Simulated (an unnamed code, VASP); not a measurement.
## Two plane-wave programs on ZrC

```
CELL_PARAMETERS angstrom
0.00000 2.35021 2.35021
2.35021 0.00000 2.35021
2.35021 2.35021 0.00000
ATOMIC_POSITIONS crystal
Zr 0.50000 0.50000 0.50000
C 0.98936 0.98936 0.01064
```

Change from the starting cell: all C atoms moved -0.050 Å, as atom 2 along Cartesian [0 0 1].

Alike in both runs: task single point; functional PBE; k mesh 18 × 18 × 18; occupations gaussian, width 0.15 eV; no spin polarisation.

|  | VASP | unnamed code |
| --- | --- | --- |
| version | VASP 6.6.1 | unnamed code |
| potentials or method | VASP PAW PBE potentials, release 64 (Zr_sv, C) | scalar-relativistic, plane waves, PAW |
| plane-wave cutoff (eV) | 520 | 420 |
| valence electrons in the cell | 16 | 16 |

The unnamed code gave:

- gap on the k mesh at the Fermi level (eV): none
- pressure (GPa): 1.4
- traceless stress, the component that is largest in VASP (GPa): 0.43
- rms of the force components (eV/Å): 0.200

What did VASP give for the same quantities?

gap on the k mesh at the Fermi level (eV): none; pressure (GPa): 1.6; traceless stress, the component that is largest in VASP (GPa): 0.43; rms of the force components (eV/Å): 0.201.

Atom by atom the forces differ by 0.001 eV/Å (rms over components). A gap of «none» marks a metal or a gap that the smearing closes.

How long it took:

|  | VASP | unnamed code |
| --- | --- | --- |
| wall time | not given | 11 s |
| run on | 1 core | 1 thread |
| processor | Intel Xeon 6975P-C (Granite Rapids) | Arm Neoverse V2 |
| launch command | `mpirun -np 1 vasp_std > vasp.out` | `dft run input.yaml --threads 1 --pin off --max-ram 2560MiB --backend cpu --events-out ev --progress --plain --runs-dir out` |

Each time is that of a single run on a shared host, so it is rough. A run may also have computed things that aren't shown. The unnamed code was a development build.
